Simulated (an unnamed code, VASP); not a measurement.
## One calculation of WSe2, two programs

```xyz
6
Lattice="3.3210 0.0000 0.0000 -1.6605 2.8761 0.0000 0.0000 0.0000 15.0438" Properties=species:S:1:pos:R:3 pbc="T T T"
W     1.6605    0.9587   11.2829
W     0.0000    1.9174    3.7610
Se    0.0000    1.9174   12.9609
Se    1.6605    0.9587    5.4390
Se    0.0000    1.9174    9.6048
Se    1.6605    0.9587    2.0829
```

Alike in both runs: functional PBE; k mesh 12 × 12 × 2; occupations gaussian, width 0.02 eV; no spin polarisation.

The unnamed code relaxed the structure, and its values are those at the end. VASP's run is a single point on that final structure, the one shown.

```csv
,VASP,unnamed code
version,VASP 6.6.1,unnamed code
potentials or method,"VASP PAW PBE potentials, release 64 (W_sv, Se)","scalar-relativistic, plane waves, PAW"
plane-wave cutoff (eV),520,420
valence electrons in the cell,52,92
```

```tsv
	VASP	unnamed code	unnamed code less VASP
gap on the k mesh at the Fermi level (eV)	1.46	1.46	-0.001
least direct gap on the mesh (eV)	1.52	1.52	+0.003
pressure (GPa)	0.3	0.0	-0.25
rms of the force components (eV/Å)	0.021	0.001	-0.0208
```

With one functional, cell and mesh, what is left measures potentials, basis and numerics. VASP's potentials hold 52 valence electrons a cell and the unnamed code's 92, so a difference there can come from the potentials and not from the codes.

Spin-orbit coupling is off throughout.

How long it took:

- unnamed code: 169 s of wall time on 1 thread of an Arm Neoverse V1, started by `dft run input.yaml --threads 1 --pin off --max-ram 2560MiB --backend cpu --events-out ev --progress --plain --runs-dir out`.

Each time is that of a single run on a host shared with other jobs, which can slow it. The unnamed code's time covers its whole relaxation, of 9 steps. The unnamed code was a development build. These times show the scale of the cost.
